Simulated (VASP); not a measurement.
## P: single point with r2SCAN

P, a slab with vacuum:

```
P
1.0
     3.38224    0.00000    0.00000
     0.00000   35.90274    0.00000
     0.00000    0.00000    4.63208
P
4
Direct
  0.00000 0.97026 0.59215
  0.00000 0.02974 0.40785
  0.50000 0.02974 0.09215
  0.50000 0.97026 0.90785
```

This cell differs from its parent crystal: strain +0.030 along x and y, +0.000 along z.

- Program: VASP 6.6.1
- Task: single point
- Functional: r2SCAN
- Potentials or basis: VASP PAW PBE potentials, release 64 (P)
- Cutoff: 520 eV
- k mesh: 8 × 1 × 6
- Occupations: gaussian, width 0.05 eV
- Spin: no spin polarisation
- Dipole correction: no
- Further INCAR settings: ALGO = Normal; EDIFF = 1e-06; NBANDS = 18

* Largest force: 0.462 eV/Å
* Band gap on the k mesh: 1.00 eV

Forces on the atoms (eV/Å):
```
P    0.000  0.462  0.015
P    0.000 -0.462 -0.015
P    0.000 -0.462  0.015
P    0.000  0.462 -0.015
```

Levels at points of the mesh, in eV from the valence-band top:
```csv
k point,band 6,band 7,band 8,band 9,band 10,band 11,band 12,band 13,band 14,band 15
"(0.00, 0.00, 0.00)",-4.44,-3.83,-2.29,-1.63,0.00,1.00,1.54,2.48,3.38,4.91
"(0.50, 0.00, 0.00)",-5.08,-2.82,-2.82,-2.03,-2.03,1.48,1.48,2.51,2.51,3.86
"(0.00, 0.00, 0.50)",-3.05,-3.00,-3.00,-1.32,-1.32,1.96,1.96,3.69,3.69,3.87
"(0.50, 0.00, 0.50)",-5.12,-4.64,-4.64,-1.24,-1.24,2.44,2.44,4.23,4.23,5.77
```

It took 12 min on 1 thread of Intel(R) Xeon(R) 6975P-C (Granite Rapids), on a shared host, peak memory 0.73 GiB.

Caveat: the cell differs from its parent crystal (strain +0.030 along x and y, +0.000 along z); there is no dipole correction, which matters where the two faces differ; the PAW data sets were made with another functional, which shifts forces and pressure a little.
